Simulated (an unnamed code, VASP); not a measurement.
# Ge2Sb2Te: VASP beside the unnamed code

```
CELL_PARAMETERS angstrom
-2.25447 2.25447 6.21340
2.25447 -2.25447 6.21340
2.25447 2.25447 -6.21340
ATOMIC_POSITIONS crystal
Ge 0.64314 0.64314 0.00000
Ge 0.35686 0.35686 0.00000
Sb 0.25000 0.75000 0.50000
Sb 0.75000 0.25000 0.50000
Te 0.00000 0.00000 0.00000
```

Change from the starting cell: species swapped into the BaCu2As2 type (I4/mmm, No. 139).

Alike in both runs: task single point; functional PBE; k mesh 6 × 6 × 6; occupations gaussian, width 0.1 eV; no spin polarisation.

|  | VASP | unnamed code |
| --- | --- | --- |
| version | VASP 6.6.1 | unnamed code |
| potentials or method | VASP PAW PBE potentials, release 64 (Ge_d, Sb, Te) | scalar-relativistic, plane waves, PAW |
| plane-wave cutoff (eV) | 520 | 420 |
| valence electrons in the cell | 44 | 74 |

```tsv
	VASP	unnamed code	unnamed code less VASP
gap on the k mesh at the Fermi level (eV)	none	none	-
pressure (GPa)	12.8	12.8	-0.04
traceless stress, the component that is largest in VASP (GPa)	-5.58	-5.54	+0.047
rms of the force components (eV/Å)	1.184	1.177	-0.0068
```

Atom by atom the forces differ by 0.007 eV/Å (rms over components). A gap of «none» marks a metal or a gap that the smearing closes. VASP's potentials hold 44 valence electrons a cell and the unnamed code's 74, so a difference there can come from the potentials and not from the codes.

Spin-orbit coupling is off throughout.

How long it took:

- unnamed code: 22 s of wall time on 1 thread of an AMD EPYC (Zen 3), started by `dft run input.yaml --threads 1 --pin off --max-ram 2560MiB --backend cpu --events-out ev --progress --plain --runs-dir out`.

Each time is that of a single run on a shared host, so it is rough. A run may also have computed things that aren't shown. The unnamed code was a development build. These times show the scale of the cost.
